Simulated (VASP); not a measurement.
Here is a VASP 6.6.1 calculation.

Contents of INCAR:

```
PREC     = Accurate       # precision mode
ENCUT    = 520            # plane-wave cutoff, eV
EDIFF    = 1E-6           # SCF threshold, eV
ISMEAR   = 0              # smearing method
SIGMA    = 0.01           # smearing width, eV
LREAL    = Auto         
LASPH    = True           # aspherical terms in the spheres
NELM     = 150            # most SCF steps
ALGO     = Normal         # electronic algorithm
ISIF     = 2              # what is computed and relaxed
LWAVE    = False          # write WAVECAR
LCHARG   = False          # write CHGCAR
ISPIN    = 2              # spin polarisation
MAGMOM   = 0 0 0 0 0 0 0 0 0 0 0 0 0 0 0 0.12 0.4 0.04 0.05 0.35 0.24 0.04 0.04 0 0.22 0.03 0.06 0 0.01 0.01 0 0 # initial moments
LORBIT   = 11             # projections on sites
NUPDOWN  = 2.0            # fixed moment
GGA      = PE             # functional
NBANDS   = 94             # bands
NELECT   = 136.0
```

Contents of KPOINTS:

```
Automatic mesh
0
Gamma
  1 1 1
  0.25 0.25 0.25
```

Contents of POSCAR:

```
Al15CdN16
1.0
    6.2595139092      0.0000000618      0.0000000000
   -3.1297570081      5.4208980298      0.0000000000
    0.0000000000      0.0000000000     10.0348065900
Al Cd N
15 1 16
Direct
    0.3361418938      0.1652732235      0.2410816316
    0.3373853048      0.1635787700      0.7530040236
    0.1663136789      0.3351221650      0.9990673720
    0.3388654893      0.6728572547      0.2424585295
    0.1625636253      0.8321387449      0.5017307024
    0.3384573514      0.6759478838      0.7536939688
    0.1636116635      0.8323610041      0.9983449736
    0.8277314529      0.1622847870      0.2429807821
    0.6703297959      0.3395322107      0.5017463527
    0.8253741629      0.1631162172      0.7535319099
    0.6674840437      0.3374322122      0.9985876219
    0.8344410464      0.6669433620      0.2477532172
    0.6689607231      0.8331337621      0.5016593614
    0.8338334435      0.6675422522      0.7504775517
    0.6684487184      0.8328123005      0.9984432386
    0.1599586225      0.3417761167      0.4951457467
    0.3499200754      0.1530667186      0.4307207326
    0.1677677819      0.3327593968      0.1910353270
    0.3315114633      0.1682953598      0.9412372869
    0.1678481379      0.3338208524      0.7118797585
    0.3571668243      0.7112379230      0.4305815019
    0.1664665733      0.8316416659      0.1861814409
    0.3332882807      0.6704754605      0.9413870864
    0.1681573573      0.8331473554      0.6895663334
    0.7901025883      0.1441044547      0.4307022716
    0.6700076433      0.3352152487      0.1863303061
    0.8307928157      0.1687703398      0.9417387302
    0.6683760740      0.3334172833      0.6897048416
    0.8333304338      0.6689218339      0.4388899365
    0.6706855301      0.8303704950      0.1854890157
    0.8322927076      0.6685125371      0.9377248578
    0.6682471287      0.8330731957      0.6904421518
```

Potentials or basis: VASP PAW PBE potentials, release 64 (Al, Cd, N).

The run is started by

```console
$ cat potpaw_PBE.64/Al/POTCAR potpaw_PBE.64/Cd/POTCAR potpaw_PBE.64/N/POTCAR > POTCAR
$ mpirun -np 1 vasp_std > vasp.out
```

Task: Estimate the largest force.

Result: 0.526 eV/Å.

Forces in eV/Å, atoms in the order of the input:
```
Al   0.134 -0.077  0.237
Al   0.129 -0.050 -0.044
Al  -0.144  0.039  0.008
Al  -0.007 -0.058 -0.043
Al  -0.040  0.415 -0.165
Al   0.059 -0.046 -0.003
Al  -0.159  0.097  0.057
Al   0.089  0.015 -0.129
Al  -0.401 -0.147 -0.136
Al   0.091 -0.030  0.075
Al  -0.085  0.064  0.017
Al   0.185 -0.082  0.004
Al   0.205 -0.180  0.223
Al   0.126 -0.069 -0.002
Al  -0.085  0.099 -0.030
Cd   0.438 -0.259  0.134
N    0.199 -0.165  0.138
N   -0.219  0.149 -0.012
N    0.218 -0.081  0.014
N   -0.105  0.038  0.048
N   -0.222  0.082 -0.154
N   -0.166  0.033 -0.039
N    0.171 -0.139  0.007
N   -0.138  0.059  0.068
N   -0.172  0.213 -0.140
N   -0.159  0.105 -0.044
N    0.203 -0.131 -0.064
N   -0.143  0.077  0.037
N    0.162 -0.102  0.018
N   -0.188  0.120  0.026
N    0.165 -0.090 -0.011
N   -0.141  0.099 -0.094
```

Caveat: the k points lie up to 0.58 Å⁻¹ apart; the cell carries a net charge on a neutralising background, which shifts energy and pressure; the total moment is fixed, so each spin has its own Fermi level and the state may be an excited one.

Time and hardware: the PBE single point behind this (32 atoms in its input) needed 17 min of wall time on one MPI rank of Intel Xeon Platinum 8259CL (Skylake/Cascade Lake). The host was shared with other jobs.
